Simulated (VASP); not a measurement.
# BiPt2 (P6/mmm) in VASP: notebook, part 2 of 2

VASP 6.6.1. The steps go on from the part before.

### 3 Single point, PBE

This run uses another cell than the first one, of 21.39 Å³/atom.

INCAR reads:

```
PREC = Accurate
ENCUT = 500
EDIFF = 1E-6
ISMEAR = 0
SIGMA = 0.1
LREAL = False
LASPH = True
NELM = 120
ALGO = Normal
ISIF = 2
LWAVE = False
LCHARG = False
GGA = PE
NBANDS = 24
GGA_COMPAT = False
```

KPOINTS reads:

```
regular mesh
0
Gamma
  6 6 4
```

POSCAR reads:

```
BiPt2
1.0
    4.4376030025      0.0000000000      0.0000000000
   -2.2188015012      3.8430769321      0.0000000000
    0.0000000000      0.0000000000      3.7634238472
Bi Pt
1 2
Direct
    0.0000000000      0.0000000000      0.0000000000
    0.3333333333      0.6666666667      0.5000000000
    0.6666666667      0.3333333333      0.5000000000
```

Potentials or basis: VASP PAW PBE potentials, release 64 (Bi_d, Pt).

Run with:

```sh
$ cat potpaw_PBE.64/Bi_d/POTCAR potpaw_PBE.64/Pt/POTCAR > POTCAR
$ mpirun -np 1 vasp_std > vasp.out
```

OUTCAR:

```text
PREC = Accurate
   ENCUT = 500
   EDIFF = 1E-6
   ISMEAR = 0
   LREAL = False
   LASPH = True
   NELM = 120
   ISIF = 2
   GGA = PE

 ion  position               nearest neighbor table
   1  0.000  0.000  0.000-   2 3.18   3 3.18   2 3.18   3 3.18   2 3.18   2 3.18   3 3.18   3 3.18
                             3 3.18   3 3.18   2 3.18   2 3.18
   2  0.333  0.667  0.500-   3 2.56   3 2.56   3 2.56   1 3.18   1 3.18   1 3.18   1 3.18   1 3.18
                             1 3.18
   3  0.667  0.333  0.500-   2 2.56   2 2.56   2 2.56   1 3.18   1 3.18   1 3.18   1 3.18   1 3.18
                             1 3.18

  LATTYP: Found a hexagonal cell.
 ALAT       =     4.4376030025
 C/A-ratio  =     0.8480758295

  Lattice vectors:

 A1 = (   4.4376030025,   0.0000000000,   0.0000000000)
 A2 = (  -2.2188015012,   3.8430769321,   0.0000000000)
 A3 = (   0.0000000000,   0.0000000000,   3.7634238472)

Analysis of symmetry for initial positions (statically):
=====================================================================
 Subroutine PRICEL returns:
 Original cell was already a primitive cell.

 Routine SETGRP: Setting up the symmetry group for a
 hexagonal supercell.

 Subroutine GETGRP returns: Found 24 space group operations
 (whereof 24 operations were pure point group operations)
 out of a pool of 24 trial point group operations.

The static configuration has the point symmetry D_6h.

Analysis of symmetry for dynamics (positions and initial velocities):
=====================================================================
 Subroutine PRICEL returns:
 Original cell was already a primitive cell.

 Routine SETGRP: Setting up the symmetry group for a
 hexagonal supercell.

 Subroutine GETGRP returns: Found 24 space group operations
 (whereof 24 operations were pure point group operations)
 out of a pool of 24 trial point group operations.

The dynamic configuration has the point symmetry D_6h.

 Subroutine INISYM returns: Found 24 space group operations
 (whereof 24 operations are pure point group operations),
 and found     1 'primitive' translations
[... 111 lines left out ...]
   IMIX   =      4    mixing-type and parameters
     AMIX     =   0.40;   BMIX     =  1.00
     AMIX_MAG =   1.60;   BMIX_MAG =  1.00
  volume/ion in A,a.u.               =      21.39       144.37
  Fermi-wavevector in a.u.,A,eV,Ry     =   1.337501  2.527509 24.339566  1.788908
  Thomas-Fermi vector in A             =   2.466044
   LORBIT       =      0    0 simple, 1 ext, 2 COOP (PROOUT), +10 PAW based schemes
   GGA     = PE    functional components
   LHFCALC =     F    Hartree Fock is set to
   AEXX    =    0.0000 exact exchange contribution
   IVDW    =     0    specifies the selected vdW correction
   LEPSILON=     F    determine dielectric tensor
   LRPA    =     F    only Hartree local field effects (RPA)
 non-spin polarized calculation
 Gauss-broadening in eV      SIGMA  =   0.10
  energy-cutoff  :      500.00
  volume of cell :       64.18
 maximum number of plane-waves:      1644
   NGX = 17   NGY = 17   NGZ = 13

 number of electron      35.0000010 magnetization

 Free energy of the ion-electron system (eV)
  ---------------------------------------------------
  ext. energy  EPLUGINS =         0.00000000
  ---------------------------------------------------
  free energy    TOTEN  =       -15.81947359 eV

  energy without entropy =      -15.80339606  energy(sigma->0) =      -15.81143482

 E-fermi :   8.7708     XC(G=0): -11.6249

 val. band max:        8.7589523258   @ k =   0.3333   0.1667   0.2500
 cond. band min:       8.8012952492   @ k =   0.3333   0.1667   0.0000
 fundamental gap:      0.0423429235
 Fermi energy:         8.7707749195

 k-point     1 :       0.0000    0.0000    0.0000
  band No.  band energies     occupation
      1     -14.2937      2.00000
      2     -14.2376      2.00000
      3     -14.2376      2.00000
      4     -14.2279      2.00000
      5     -14.2279      2.00000
      6      -3.6392      2.00000
[... 556 lines left out ...]
     23      16.2780      0.00000
     24      18.1947      0.00000

------------------------ aborting loop because EDIFF is reached ----------------------------------------

  FORCE on cell =-STRESS in cart. coord.  units (eV):
  Direction    XX          YY          ZZ          XY          YZ          ZX
  --------------------------------------------------------------------------------------
  -------------------------------------------------------------------------------------
  Total       -0.0850991     -0.0850991     -0.0422803     -0.0000000      0.0000000      0.0000000
  in kB       -2.1243433     -2.1243433     -1.0554517     -0.0000000      0.0000000      0.0000000
  external PRESSURE =      -1.7680461 kB  Pullay stress =       0.0000000 kB

 VOLUME and BASIS-vectors are now :
 -----------------------------------------------------------------------------
  energy-cutoff  :      500.00
  volume of cell :       64.18
      direct lattice vectors                 reciprocal lattice vectors
     4.437603003  0.000000000  0.000000000     0.225346882  0.130104083  0.000000000
    -2.218801501  3.843076932  0.000000000     0.000000000  0.260208166  0.000000000
     0.000000000  0.000000000  3.763423847     0.000000000  0.000000000  0.265715487

 POSITION                                       TOTAL-FORCE (eV/Angst)
 -----------------------------------------------------------------------------------
      0.00000      0.00000      0.00000         0.000000      0.000000      0.000000
     -0.00000      2.56205      1.88171        -0.000000      0.000000     -0.000000
      2.21880      1.28103      1.88171         0.000000      0.000000      0.000000
 -----------------------------------------------------------------------------------
    total drift:                                0.000000     -0.000000      0.000000

  FREE ENERGIE OF THE ION-ELECTRON SYSTEM (eV)
  ---------------------------------------------------
  free  energy   TOTEN  =       -15.8194735867 eV

  energy  without entropy=      -15.8033960581  energy(sigma->0) =      -15.81143482
```

Wall time 49 s (1 thread of Intel Xeon 8481C, shared host); peak memory 0.19 GiB.

Results:

- Free energy: -15.8195 eV
- Pressure: -0.2 GPa
- Band gap on the k mesh: zero (an odd number of electrons rules out a gap without spin polarisation)

Levels at points of the mesh, in eV from the Fermi level:
| k point | band 13 | band 14 | band 15 | band 16 | band 17 | band 18 | band 19 | band 20 | band 21 | band 22 |
| --- | --- | --- | --- | --- | --- | --- | --- | --- | --- | --- |
| (0.00, 0.00, 0.00) | -3.39 | -2.04 | -2.01 | -1.38 | -1.38 | 0.30 | 2.18 | 2.18 | 4.61 | 4.61 |
| (0.50, 0.00, 0.00) | -2.68 | -1.93 | -1.80 | -1.09 | -0.98 | -0.27 | 0.47 | 3.32 | 6.51 | 7.44 |
| (0.00, 0.00, 0.50) | -3.46 | -2.57 | -2.57 | -2.13 | -0.77 | 2.83 | 2.83 | 2.87 | 2.91 | 6.71 |
| (0.50, 0.00, 0.50) | -2.47 | -1.28 | -1.14 | -1.09 | -1.08 | -0.37 | 0.28 | 2.67 | 2.94 | 3.76 |

Caveat: the k points lie up to 0.42 Å⁻¹ apart, too coarse for converged energies and pressures of a metal; spin-orbit coupling is left out, which moves the levels of the heavy elements.

### 4 Single point, PBE

INCAR reads:

```
SYSTEM = BiPt2
  ALGO = Normal
  EDIFF = 1E-6
  ENCUT = 500
  GGA = PE
  GGA_COMPAT = .FALSE.
  ISIF = 2
  ISMEAR = 0
  LASPH = .TRUE.
  LCHARG = .TRUE.
  LELF = .TRUE.
  LREAL = .FALSE.
  LVHAR = .TRUE.
  LWAVE = .FALSE.
  NBANDS = 24
  NELM = 120
  PREC = Accurate
  SIGMA = 0.1
```

KPOINTS reads:

```
k-points
0
G
  6 6 4
  0 0 0
```

POSCAR reads:

```
BiPt2
1.0
    3.9440128160      0.0000000000      0.0000000000
   -1.9720064080      3.4156152915      0.0000000000
    0.0000000000      0.0000000000      4.2584855987
Bi Pt
1 2
Direct
    0.0000000000      0.0000000000      0.0000000000
    0.3333333333      0.6666666667      0.5000000000
    0.6666666667      0.3333333333      0.5000000000
```

Potentials or basis: VASP PAW PBE potentials, release 64 (Bi_d, Pt).

Run with:

```sh
$ cat potpaw_PBE.64/Bi_d/POTCAR potpaw_PBE.64/Pt/POTCAR > POTCAR
$ mpirun -np 1 vasp_std > vasp.out
```

OUTCAR:

```text
SYSTEM = BiPt2
   EDIFF = 1E-6
   ENCUT = 500
   GGA = PE
   ISIF = 2
   ISMEAR = 0
   LASPH = .TRUE.
   LREAL = .FALSE.
   NELM = 120
   PREC = Accurate

 ion  position               nearest neighbor table
   1  0.000  0.000  0.000-   2 3.12   3 3.12   2 3.12   3 3.12   2 3.12   2 3.12   3 3.12   3 3.12
                             3 3.12   3 3.12   2 3.12   2 3.12
   2  0.333  0.667  0.500-   3 2.28   3 2.28   3 2.28   1 3.12   1 3.12   1 3.12   1 3.12   1 3.12
                             1 3.12
   3  0.667  0.333  0.500-   2 2.28   2 2.28   2 2.28   1 3.12   1 3.12   1 3.12   1 3.12   1 3.12
                             1 3.12

  LATTYP: Found a hexagonal cell.
 ALAT       =     3.9440128160
 C/A-ratio  =     1.0797342193

  Lattice vectors:

 A1 = (   3.9440128160,   0.0000000000,   0.0000000000)
 A2 = (  -1.9720064080,   3.4156152915,   0.0000000000)
 A3 = (   0.0000000000,   0.0000000000,   4.2584855987)

Analysis of symmetry for initial positions (statically):
=====================================================================
 Subroutine PRICEL returns:
 Original cell was already a primitive cell.
[... 165 lines left out ...]
  free energy    TOTEN  =       -13.73931606 eV

  energy without entropy =      -13.72239325  energy(sigma->0) =      -13.73085466

 E-fermi :  10.7252     XC(G=0): -12.1665

 val. band max:       10.7163605979   @ k =   0.3333   0.1667   0.2500
 cond. band min:      10.7880288248   @ k =   0.3333  -0.0000   0.2500
 fundamental gap:      0.0716682270
 Fermi energy:        10.7252289877

 k-point     1 :       0.0000    0.0000    0.0000
  band No.  band energies     occupation
      1     -12.5232      2.00000
      2     -12.5232      2.00000
      3     -12.5115      2.00000
      4     -12.4870      2.00000
      5     -12.4870      2.00000
      6      -2.5099      2.00000
[... 556 lines left out ...]
     23      20.0925      0.00000
     24      21.0981      0.00000

------------------------ aborting loop because EDIFF is reached ----------------------------------------

  FORCE on cell =-STRESS in cart. coord.  units (eV):
  Direction    XX          YY          ZZ          XY          YZ          ZX
  --------------------------------------------------------------------------------------
  -------------------------------------------------------------------------------------
  Total       22.0625502     22.0625502      2.0762634      0.0000000     -0.0000000      0.0000000
  in kB      616.1746738    616.1746738     57.9869930      0.0000000     -0.0000000      0.0000000
  external PRESSURE =     430.1121135 kB  Pullay stress =       0.0000000 kB

 VOLUME and BASIS-vectors are now :
 -----------------------------------------------------------------------------
  energy-cutoff  :      500.00
  volume of cell :       57.37
      direct lattice vectors                 reciprocal lattice vectors
     3.944012816  0.000000000  0.000000000     0.253548872  0.146386509  0.000000000
    -1.972006408  3.415615291  0.000000000     0.000000000  0.292773019  0.000000000
     0.000000000  0.000000000  4.258485599     0.000000000  0.000000000  0.234825263

 POSITION                                       TOTAL-FORCE (eV/Angst)
 -----------------------------------------------------------------------------------
      0.00000      0.00000      0.00000        -0.000000      0.000000      0.000000
     -0.00000      2.27708      2.12924         0.000000     -0.000000     -0.000000
      1.97201      1.13854      2.12924        -0.000000      0.000000      0.000000
 -----------------------------------------------------------------------------------
    total drift:                                0.000000     -0.000000      0.000000

  FREE ENERGIE OF THE ION-ELECTRON SYSTEM (eV)
  ---------------------------------------------------
  free  energy   TOTEN  =       -13.7393160645 eV

  energy  without entropy=      -13.7223932479  energy(sigma->0) =      -13.73085466
```

stdout:

```text
POSCAR found type information on POSCAR BiPt
 POSCAR found :  2 types and       3 ions
 scaLAPACK will be used
 LDA part: xc-table for (Slater+PW92), standard interpolation
 POSCAR, INCAR and KPOINTS ok, starting setup
 FFT: planning ... GRIDC
 FFT: planning ... GRID_SOFT
 FFT: planning ... GRID
 WAVECAR not read
 entering main loop
```

Run time: 24 s. Hardware: 1 thread of Intel Xeon 8481C, shared host; peak memory 0.18 GiB.

What came out:

* Free energy: -13.7393 eV
* Pressure: 43.0 GPa
* Band gap on the k mesh: zero (an odd number of electrons rules out a gap without spin polarisation)

Stress tensor (GPa, compression positive):
```
61.62  0.00  0.00
 0.00 61.62  0.00
 0.00  0.00  5.80
```

Caveat: the k points lie up to 0.37 Å⁻¹ apart, too coarse for converged energies and pressures of a metal; spin-orbit coupling is left out, which moves the levels of the heavy elements.

### 5 Overview

```csv
task,cell,gap on the mesh (eV),pressure (GPa)
relaxation of cell and atoms,"relaxed from a = 3.944, b = 3.944, c = 4.258 Å, angles 90.0, 90.0, 120.0°, 3 atoms",none,0.0
single point,"a = 4.438, b = 4.438, c = 3.763 Å, angles 90.0, 90.0, 120.0°, 3 atoms",none,-0.2
single point,"a = 3.944, b = 3.944, c = 4.258 Å, angles 90.0, 90.0, 120.0°, 3 atoms",none,43.0
```

Alike in all rows: level PBE; potentials or basis VASP PAW PBE potentials, release 64 (Bi_d, Pt); no spin polarisation; k mesh 6 × 6 × 4; cutoff (eV) 500; smearing gaussian 0.1 eV.

Caveats: all runs use coarse meshes; spin-orbit coupling is left out, which moves the levels of the heavy elements.

Total energies depend on the potentials used, so only differences within one code and one set of settings carry meaning.

The gap in the log of VASP goes by the Fermi energy; the results here count the filled bands.